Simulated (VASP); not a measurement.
Wanted: the native input for a VASP 6.6.1 run.

```
Task                   : single point
Functional             : PBEsol
Potentials or basis    : VASP PAW PBE potentials, release 64 (Ru_pv, Sc_sv)
Cutoff                 : 520 eV
k mesh                 : 16 × 16 × 16
Occupations            : fermi-dirac, width 0.05 eV
Spin                   : no spin polarisation
Dipole correction      : no
Further INCAR settings : ALGO = Fast; EDIFF = 1e-06; NBANDS = 34
```

The structure of ScRu3 lies in POSCAR:

```
ScRu3
1.0
   -1.9492590000      1.9492590000      4.0222910000
    1.9492590000     -1.9492590000      4.0222910000
    1.9492590000      1.9492590000     -4.0222910000
Ru Sc
3 1
Direct
    0.5000000000      0.5000000000      0.0000000000
    0.2500000000      0.7500000000      0.5000000000
    0.7500000000      0.2500000000      0.5000000000
    0.0000000000      0.0000000000      0.0000000000
```

One way to write it, as run:

INCAR

```
  PREC = Accurate
  ENCUT = 520
  EDIFF = 1E-6
  ISMEAR = -1
  SIGMA = 0.05
  LREAL = F
  LASPH = T
  NELM = 100
  ALGO = Fast
  ISIF = 2
  LWAVE = F
  LCHARG = T
  GGA = PS
  LELF = T
  LVHAR = T
  NBANDS = 34
```

KPOINTS

```
regular mesh
0
Gamma
  16 16 16
```

Potentials or basis: VASP PAW PBE potentials, release 64 (Ru_pv, Sc_sv).

Run with:

```sh
$ cat potpaw_PBE.64/Ru_pv/POTCAR potpaw_PBE.64/Sc_sv/POTCAR > POTCAR
$ mpirun -np 1 vasp_std > vasp.out
```

It gave:

```json
{
  "Pressure": "-9.4 GPa",
  "Band gap on the k mesh": "zero (an odd number of electrons rules out a gap without spin polarisation)"
}
```

Caveat: the cell stands under tension; the PAW data sets were made with another functional, which shifts forces and pressure a little.

Wall time 20 min on 1 thread of Intel Xeon 8481C (shared host), peak memory 0.68 GiB.
